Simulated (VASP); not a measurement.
MnSn3, 4 atoms in the cell. It takes space group Pm-3m (No. 221, cubic). Conventional cell: a = 4.276 Å, b = 4.276 Å, c = 4.276 Å, α = 90.00°, β = 90.00°, γ = 90.00°. Within 4.0 Å of Sn (site symmetry 4/mmm) lie 8 Sn at 3.02 Å and 4 Mn at 3.02 Å. Within 4.0 Å of Mn (site symmetry m-3m) lie 12 Sn at 3.02 Å. 

```yaml
Program: VASP 6.6.1
Task: relaxation of cell and atoms
Functional: PBEsol
Potentials_or_basis: VASP PAW PBE potentials, release 64 (Sn_d, Mn_pv)
Cutoff: 600 eV
k_mesh: 6 × 6 × 6
Occupations: gaussian, width 0.1 eV
Spin: collinear spin, ferromagnetic start
Starting_moments: "[0.0, 0.0, 0.0, 4.05] μB"
Dipole_correction: no
Further_INCAR_settings: ALGO = Normal; EDIFF = 1e-06; IBRION = 2; EDIFFG = -0.05; NSW = 100; ISIF = 3
```

Potentials or basis: VASP PAW PBE potentials, release 64 (Sn_d, Mn_pv).

Run with:

```console
$ cat potpaw_PBE.64/Sn_d/POTCAR potpaw_PBE.64/Mn_pv/POTCAR > POTCAR
$ mpirun -np 1 vasp_std > vasp.out
```

Hardware: 1 thread of Intel(R) Xeon(R) Platinum 8375C CPU @ 2.90GHz (Ice Lake), with other jobs on the host.

Question: Estimate the wall time of this run.

Answer: Wall time 9.3 min on 1 thread of Intel(R) Xeon(R) Platinum 8375C CPU @ 2.90GHz (Ice Lake) (shared host), peak memory 0.31 GiB. Counts: scf iterations 87, k points 20, ion steps 5.
